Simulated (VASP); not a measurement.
# Cl (Pm-3m) in VASP: further runs

Cl is run at these levels: PBE; tasks: single point, relaxation of cell and atoms.

Everything below comes from runs of VASP 6.6.1. Logs are shortened: lines on timing, memory, paths and dates and some standing lists are left out, and cuts for length are marked.

## (1) The cell of the first run

It takes space group Pm-3m (No. 221, cubic). Conventional cell: a = 2.842 Å, b = 2.842 Å, c = 2.842 Å, α = 90.00°, β = 90.00°, γ = 90.00°. Cl (site symmetry m-3m) has 6 Cl at 2.84 Å within 3.7 Å.

## (2) Single point, PBE

Contents of INCAR:

```
SYSTEM = Cl
  ALGO = Normal
  EDIFF = 1E-6
  ENCUT = 500
  GGA = PE
  GGA_COMPAT = .False.
  ISIF = 2
  ISMEAR = -1
  LASPH = .True.
  LCHARG = .False.
  LREAL = .False.
  LWAVE = .False.
  NBANDS = 10
  NELM = 120
  PREC = Accurate
  SIGMA = 0.02
```

Contents of KPOINTS:

```
k-points
0
Gamma
  6 6 6
  0 0 0
```

Contents of POSCAR:

```
Cl
1.0
    2.8418509567      0.0000000000      0.0000000000
    0.0000000000      2.8418509567      0.0000000000
    0.0000000000      0.0000000000      2.8418509567
Cl
1
Direct
    0.0000000000      0.0000000000      0.0000000000
```

Potentials or basis: VASP PAW PBE potentials, release 64 (Cl).

Started as:

```
> cat potpaw_PBE.64/Cl/POTCAR > POTCAR
> mpirun -np 1 vasp_std > vasp.out
```

OUTCAR:

```text
SYSTEM = Cl
   EDIFF = 1E-6
   ENCUT = 500
   GGA = PE
   ISIF = 2
   ISMEAR = -1
   LASPH = .True.
   LREAL = .False.
   NELM = 120
   PREC = Accurate

 ion  position               nearest neighbor table
   1  0.000  0.000  0.000-

  LATTYP: Found a simple cubic cell.
 ALAT       =     2.8418509567

  Lattice vectors:

 A1 = (   2.8418509567,   0.0000000000,   0.0000000000)
 A2 = (   0.0000000000,   2.8418509567,   0.0000000000)
 A3 = (   0.0000000000,   0.0000000000,   2.8418509567)

Analysis of symmetry for initial positions (statically):
=====================================================================
 Subroutine PRICEL returns:
 Original cell was already a primitive cell.

 Routine SETGRP: Setting up the symmetry group for a
 simple cubic supercell.

 Subroutine GETGRP returns: Found 48 space group operations
 (whereof 48 operations were pure point group operations)
 out of a pool of 48 trial point group operations.

The static configuration has the point symmetry O_h .

Analysis of symmetry for dynamics (positions and initial velocities):
=====================================================================
 Subroutine PRICEL returns:
 Original cell was already a primitive cell.

 Routine SETGRP: Setting up the symmetry group for a
 simple cubic supercell.

 Subroutine GETGRP returns: Found 48 space group operations
 (whereof 48 operations were pure point group operations)
 out of a pool of 48 trial point group operations.

The dynamic configuration has the point symmetry O_h .

 Subroutine INISYM returns: Found 48 space group operations
 (whereof 48 operations are pure point group operations),
 and found     1 'primitive' translations

----------------------------------------------------------------------------------------

                                     Primitive cell

  volume of cell :      22.9511

  direct lattice vectors                    reciprocal lattice vectors
     2.841850957  0.000000000  0.000000000     0.351883338  0.000000000  0.000000000
     0.000000000  2.841850957  0.000000000     0.000000000  0.351883338  0.000000000
     0.000000000  0.000000000  2.841850957     0.000000000  0.000000000  0.351883338

  length of vectors
     2.841850957  2.841850957  2.841850957     0.351883338  0.351883338  0.351883338

  position of ions in fractional coordinates (direct lattice)
     0.000000000  0.000000000  0.000000000

  ion indices of the primitive-cell ions
   primitive index   ion index
                 1           1

----------------------------------------------------------------------------------------

 KPOINTS: k-points

Automatic generation of k-mesh.
 Grid dimensions read from file:
 generate k-points for:    6    6    6

 Generating k-lattice:

  Cartesian coordinates                     Fractional coordinates (reciprocal lattice)
     0.058647223  0.000000000  0.000000000     0.166666667  0.000000000  0.000000000
     0.000000000  0.058647223  0.000000000     0.000000000  0.166666667  0.000000000
     0.000000000  0.000000000  0.058647223     0.000000000  0.000000000  0.166666667

  Length of vectors
     0.058647223  0.058647223  0.058647223

  Shift w.r.t. Gamma in fractional coordinates (k-lattice)
     0.000000000  0.000000000  0.000000000

 Subroutine IBZKPT returns following result:
 ===========================================

 Found     20 irreducible k-points:

 Following reciprocal coordinates:
            Coordinates               Weight
  0.000000  0.000000  0.000000      1.000000
  0.166667  0.000000  0.000000      6.000000
  0.333333  0.000000  0.000000      6.000000
  0.500000  0.000000  0.000000      3.000000
  0.166667  0.166667  0.000000     12.000000
  0.333333  0.166667  0.000000     24.000000
[... 12 lines left out ...]
  0.500000  0.500000  0.333333      6.000000
  0.500000  0.500000  0.500000      1.000000
   k-points           NKPTS =     20   k-points in BZ     NKDIM =     20   number of bands    NBANDS=     10
   number of dos      NEDOS =    301   number of ions     NIONS =      1
   total plane-waves  NPLWV =  13824
   dimension x,y,z NGX =    24 NGY =   24 NGZ =   24
   dimension x,y,z NGXF=    48 NGYF=   48 NGZF=   48
   ions per type =               1
   NGX,Y,Z   is equivalent  to a cutoff of  14.04, 14.04, 14.04 a.u.
   NGXF,Y,Z  is equivalent  to a cutoff of  28.08, 28.08, 28.08 a.u.
 SYSTEM =  Cl
   PREC   = accura    normal or accurate (medium, high low for compatibility)
   ISTART =      0    job   : 0-new  1-cont  2-samecut
   ICHARG =      2    charge: 1-file 2-atom 10-const
   ISPIN  =      1    spin polarized calculation?
   LNONCOLLINEAR =      F non collinear calculations
   LSORBIT =      F    spin-orbit coupling
   LASPH  =      T    aspherical Exc in radial PAW
   ENCUT  =  500.0 eV  36.75 Ry    6.06 a.u.   5.18  5.18  5.18*2*pi/ulx,y,z
   NELM   =    120;   NELMIN=  2; NELMDL= -5     # of ELM steps
   EDIFF  = 0.1E-05   stopping-criterion for ELM
   LREAL  =      F    real-space projection
   EDIFFG = 0.1E-04   stopping-criterion for IOM
   NSW    =      0    number of steps for IOM
   IBRION =     -1    ionic relax: 0-MD 1-quasi-New 2-CG
   NFREE  =      0    steps in history (QN), initial steepest desc. (CG)
   ISIF   =      2    stress and relaxation
   ISYM   =      2    0-nonsym 1-usesym 2-fastsym
   POTIM  = 0.5000    time-step for ionic-motion
   TEBEG  =    0.0;   TEEND  =   0.0 temperature during run
   PSTRESS=    0.0 pullay stress
   NELECT =       7.0000    total number of electrons
   NUPDOWN=      -1.0000    fix difference up-down
   EMIN   =  10.00;   EMAX   =-10.00  energy-range for DOS
   EFERMI =   0.00;   METHOD = LEGACY
   ISMEAR =    -1;   SIGMA  =   0.02  broadening in eV -4-tet -1-fermi 0-gaus
   EFERMI_NEDOS =   21; number of points for ismear=-14 and -15
   IALGO  =     38    algorithm
   IMIX   =      4    mixing-type and parameters
     AMIX     =   0.40;   BMIX     =  1.00
     AMIX_MAG =   1.60;   BMIX_MAG =  1.00
  volume/ion in A,a.u.               =      22.95       154.88
  Fermi-wavevector in a.u.,A,eV,Ry     =   1.101978  2.082436 16.522306  1.214355
  Thomas-Fermi vector in A             =   2.238414
   LORBIT       =      0    0 simple, 1 ext, 2 COOP (PROOUT), +10 PAW based schemes
   GGA     = PE    functional components
   LHFCALC =     F    Hartree Fock is set to
   AEXX    =    0.0000 exact exchange contribution
   IVDW    =     0    specifies the selected vdW correction
   LEPSILON=     F    determine dielectric tensor
   LRPA    =     F    only Hartree local field effects (RPA)
 non-spin polarized calculation
  energy-cutoff  :      500.00
  volume of cell :       22.95
 maximum number of plane-waves:       624
 NGX is ok and might be reduce to    24

 number of electron       7.0000001 magnetization

 Free energy of the ion-electron system (eV)
  ---------------------------------------------------
  ext. energy  EPLUGINS =         0.00000000
  ---------------------------------------------------
  free energy    TOTEN  =        -1.23639368 eV

  energy without entropy =       -1.23550258  energy(sigma->0) =       -1.23594813

 E-fermi :   1.4506     XC(G=0):  -8.9906

 val. band max:        1.4200434736   @ k =   0.5000   0.5000   0.1667
 cond. band min:       1.4625525502   @ k =   0.0000   0.0000   0.0000
 fundamental gap:      0.0425090767
 Fermi energy:         1.4506071830

 k-point     1 :       0.0000    0.0000    0.0000
  band No.  band energies     occupation
      1     -14.2801      2.00000
      2       1.4626      0.70994
      3       1.4626      0.70994
      4       1.4626      0.70994
      5       9.8684      0.00000
      6      11.8113      0.00000
      7      11.8113      0.00000
      8      22.3812      0.00000
      9      22.3812      0.00000
     10      22.3812      0.00000

 k-point     2 :       0.1667    0.0000    0.0000
  band No.  band energies     occupation
      1     -14.0355      2.00000
      2      -0.1387      2.00000
      3       1.6063      0.00083
      4       1.6063      0.00083
      5      10.6608      0.00000
      6      12.1264      0.00000
      7      13.5907      0.00000
      8      20.1912      0.00000
      9      20.1912      0.00000
     10      22.5461      0.00000

 k-point     3 :       0.3333    0.0000    0.0000
  band No.  band energies     occupation
      1     -13.4712      2.00000
      2      -2.5254      2.00000
      3       1.9153      0.00000
      4       1.9153      0.00000
      5      12.0396      0.00000
      6      12.8834      0.00000
      7      15.7621      0.00000
      8      17.7214      0.00000
      9      17.7214      0.00000
     10      22.9025      0.00000

 k-point     4 :       0.5000    0.0000    0.0000
  band No.  band energies     occupation
      1     -13.1365      2.00000
      2      -3.5597      2.00000
      3       2.0825      0.00000
      4       2.0825      0.00000
      5      13.3617      0.00000
      6      13.3769      0.00000
      7      14.9532      0.00000
      8      16.7786      0.00000
      9      16.7786      0.00000
     10      22.6041      0.00000
[... 170 lines left out ...]
 k-point    18 :       0.5000    0.3333    0.3333
  band No.  band energies     occupation
      1     -11.6508      2.00000
      2      -2.0037      2.00000
      3      -0.8317      2.00000
      4      -0.7760      2.00000
      5      10.2865      0.00000
      6      11.4918      0.00000
      7      12.7596      0.00000
      8      19.5122      0.00000
      9      21.1673      0.00000
     10      22.5438      0.00000

 k-point    19 :       0.5000    0.5000    0.3333
  band No.  band energies     occupation
      1     -11.3554      2.00000
      2      -1.7103      2.00000
      3      -1.7103      2.00000
      4      -0.5542      2.00000
      5       9.6598      0.00000
      6      11.7008      0.00000
      7      11.7008      0.00000
      8      17.8065      0.00000
      9      22.0568      0.00000
     10      26.2415      0.00000

 k-point    20 :       0.5000    0.5000    0.5000
  band No.  band energies     occupation
      1     -11.0660      2.00000
      2      -1.4394      2.00000
      3      -1.4394      2.00000
      4      -1.4394      2.00000
      5      10.5595      0.00000
      6      10.5595      0.00000
      7      10.5595      0.00000
      8      15.9264      0.00000
      9      26.3665      0.00000
     10      26.3665      0.00000

------------------------ aborting loop because EDIFF is reached ----------------------------------------

  FORCE on cell =-STRESS in cart. coord.  units (eV):
  Direction    XX          YY          ZZ          XY          YZ          ZX
  --------------------------------------------------------------------------------------
  -------------------------------------------------------------------------------------
  Total       -0.0162407     -0.0162407     -0.0162407     -0.0000000     -0.0000000      0.0000000
  in kB       -1.1337313     -1.1337313     -1.1337313     -0.0000000     -0.0000000      0.0000000
  external PRESSURE =      -1.1337313 kB  Pullay stress =       0.0000000 kB

 VOLUME and BASIS-vectors are now :
 -----------------------------------------------------------------------------
  energy-cutoff  :      500.00
  volume of cell :       22.95
      direct lattice vectors                 reciprocal lattice vectors
     2.841850957  0.000000000  0.000000000     0.351883338  0.000000000  0.000000000
     0.000000000  2.841850957  0.000000000     0.000000000  0.351883338  0.000000000
     0.000000000  0.000000000  2.841850957     0.000000000  0.000000000  0.351883338

 POSITION                                       TOTAL-FORCE (eV/Angst)
 -----------------------------------------------------------------------------------
      0.00000      0.00000      0.00000         0.000000      0.000000      0.000000
 -----------------------------------------------------------------------------------
    total drift:                               -0.000000      0.000000      0.000000

  FREE ENERGIE OF THE ION-ELECTRON SYSTEM (eV)
  ---------------------------------------------------
  free  energy   TOTEN  =        -1.2363936790 eV

  energy  without entropy=       -1.2355025842  energy(sigma->0) =       -1.23594813
```

Run time: 3 s. Hardware: 1 thread of Intel Xeon (Emerald Rapids), shared host; peak memory 0.13 GiB.

Results:

| Quantity | Value |
| --- | --- |
| Free energy | -1.2364 eV |
| Pressure | -0.1 GPa |
| Band gap on the k mesh | zero (an odd number of electrons rules out a gap without spin polarisation) |

Caveat: the k points lie up to 0.37 Å⁻¹ apart, too coarse for converged energies and pressures of a metal; an odd number of electrons without spin polarisation forces a metal; a magnetic or distorted state may lie lower.

## (3) Relaxation of cell and atoms, PBE

This run uses another cell than the first one, of 24.64 Å³/atom.

Contents of INCAR:

```
PREC = Accurate
ENCUT = 500
EDIFF = 1E-7
ISMEAR = -1
SIGMA = 0.02
LREAL = False
LASPH = True
NELM = 120
ALGO = Normal
ISIF = 3
LWAVE = False
LCHARG = False
GGA = PE
IBRION = 2
NSW = 80
EDIFFG = -0.03
GGA_COMPAT = False
NELMIN = 4
```

Contents of KPOINTS:

```
regular mesh
0
Gamma
  6 6 6
```

Contents of POSCAR:

```
Cl
1.0
    2.9100000000      0.0000000000      0.0000000000
    0.0000000000      2.9100000000      0.0000000000
    0.0000000000      0.0000000000      2.9100000000
Cl
1
Direct
    0.0000000000      0.0000000000      0.0000000000
```

Potentials or basis: VASP PAW PBE potentials, release 64 (Cl).

Started as:

```
> cat potpaw_PBE.64/Cl/POTCAR > POTCAR
> mpirun -np 1 vasp_std > vasp.out
```

OUTCAR:

```text
PREC = Accurate
   ENCUT = 500
   EDIFF = 1E-7
   ISMEAR = -1
   LREAL = False
   LASPH = True
   NELM = 120
   ISIF = 3
   GGA = PE
   IBRION = 2
   NSW = 80
   EDIFFG = -0.03
   NELMIN = 4

 ion  position               nearest neighbor table
   1  0.000  0.000  0.000-

  LATTYP: Found a simple cubic cell.
 ALAT       =     2.9100000000

  Lattice vectors:

 A1 = (   2.9100000000,   0.0000000000,   0.0000000000)
 A2 = (   0.0000000000,   2.9100000000,   0.0000000000)
 A3 = (   0.0000000000,   0.0000000000,   2.9100000000)

Analysis of symmetry for initial positions (statically):
=====================================================================
 Subroutine PRICEL returns:
 Original cell was already a primitive cell.

 Routine SETGRP: Setting up the symmetry group for a
 simple cubic supercell.

 Subroutine GETGRP returns: Found 48 space group operations
 (whereof 48 operations were pure point group operations)
 out of a pool of 48 trial point group operations.

The static configuration has the point symmetry O_h .

Analysis of symmetry for dynamics (positions and initial velocities):
[... 138 lines left out ...]
  volume of cell :       24.64
 maximum number of plane-waves:       645
 NGX is ok and might be reduce to    24

--------------------------------------- Ionic step        1  -------------------------------------------

 number of electron       7.0000001 magnetization

 Free energy of the ion-electron system (eV)
  ---------------------------------------------------
  ext. energy  EPLUGINS =         0.00000000
  ---------------------------------------------------
  free energy    TOTEN  =        -1.22382964 eV

  energy without entropy =       -1.22303206  energy(sigma->0) =       -1.22343085

------------------------ aborting loop because EDIFF is reached ----------------------------------------

  FORCE on cell =-STRESS in cart. coord.  units (eV):
  Direction    XX          YY          ZZ          XY          YZ          ZX
  --------------------------------------------------------------------------------------
  -------------------------------------------------------------------------------------
  Total       -0.3477301     -0.3477301     -0.3477301      0.0000000      0.0000000     -0.0000000
  in kB      -22.6086097    -22.6086097    -22.6086097      0.0000000      0.0000000     -0.0000000
  external PRESSURE =     -22.6086097 kB  Pullay stress =       0.0000000 kB
[... 57 lines left out ...]
--------------------------------------- Ionic step        3  -------------------------------------------

 number of electron       7.0000001 magnetization

 Free energy of the ion-electron system (eV)
  ---------------------------------------------------
  ext. energy  EPLUGINS =         0.00000000
  ---------------------------------------------------
  free energy    TOTEN  =        -1.23714997 eV

  energy without entropy =       -1.23625689  energy(sigma->0) =       -1.23670343

 E-fermi :   1.4679     XC(G=0):  -8.9975

 val. band max:        1.4374291853   @ k =   0.5000   0.5000   0.1667
 cond. band min:       1.4796633469   @ k =   0.0000   0.0000   0.0000
 fundamental gap:      0.0422341617
 Fermi energy:         1.4678729243

 k-point     1 :       0.0000    0.0000    0.0000
  band No.  band energies     occupation
      1     -14.2730      2.00000
      2       1.4797      0.71349
      3       1.4797      0.71349
      4       1.4797      0.71349
      5       9.8909      0.00000
      6      11.8238      0.00000
      7      11.8238      0.00000
[... 216 lines left out ...]
  FREE ENERGIE OF THE ION-ELECTRON SYSTEM (eV)
  ---------------------------------------------------
  free  energy   TOTEN  =        -1.2371499732 eV

  energy  without entropy=       -1.2362568918  energy(sigma->0) =       -1.23670343

 reached required accuracy - stopping structural energy minimisation
```

It took 10 s on 1 thread of Intel Xeon 8481C, shared host; peak memory 0.13 GiB.

What came out:

| Quantity | Value |
| --- | --- |
| Free energy | -1.2371 eV |
| Relaxed volume | 22.92 Å³/atom |
| Relaxed cell | a = 2.840 Å, b = 2.840 Å, c = 2.840 Å, α = 90.00°, β = 90.00°, γ = 90.00° |
| Space group after relaxing (to 0.1 Å) | Pm-3m (No. 221) |
| Energy gained by relaxing | 13.3 meV/atom |
| Ionic steps | 3 |
| Pressure after relaxing | 0.0 GPa |
| Band gap on the k mesh | zero (an odd number of electrons rules out a gap without spin polarisation) |

Step by step:
```
step  energy change (eV)  largest force (eV/Å)  pressure (GPa)  volume (Å³)
   1              0.0000                0.0000           -2.26        24.64
   2             -0.0120                0.0000           -0.80        23.42
   3             -0.0133                0.0000           -0.03        22.92
```

Final structure:
```xyz
1
Lattice="2.8404 0.0000 0.0000 0.0000 2.8404 0.0000 0.0000 0.0000 2.8404" Properties=species:S:1:pos:R:3 pbc="T T T"
Cl    0.0000    0.0000    0.0000
```

Levels at points of the mesh, in eV from the Fermi level:
```tsv
k point	band 1	band 2	band 3	band 4	band 5	band 6	band 7
(0.00, 0.00, 0.00)	-15.74	0.01	0.01	0.01	8.42	10.36	10.36
(0.50, 0.00, 0.00)	-14.59	-5.02	0.63	0.63	11.91	11.93	13.51
(0.50, 0.50, 0.00)	-13.53	-3.86	-3.86	1.18	6.64	13.76	16.74
(0.50, 0.50, 0.50)	-12.52	-2.90	-2.90	-2.90	9.10	9.10	9.10
```

Caveat: an odd number of electrons without spin polarisation forces a metal; a magnetic or distorted state may lie lower.

The gap in the log of VASP goes by the Fermi energy; the results here count the filled bands.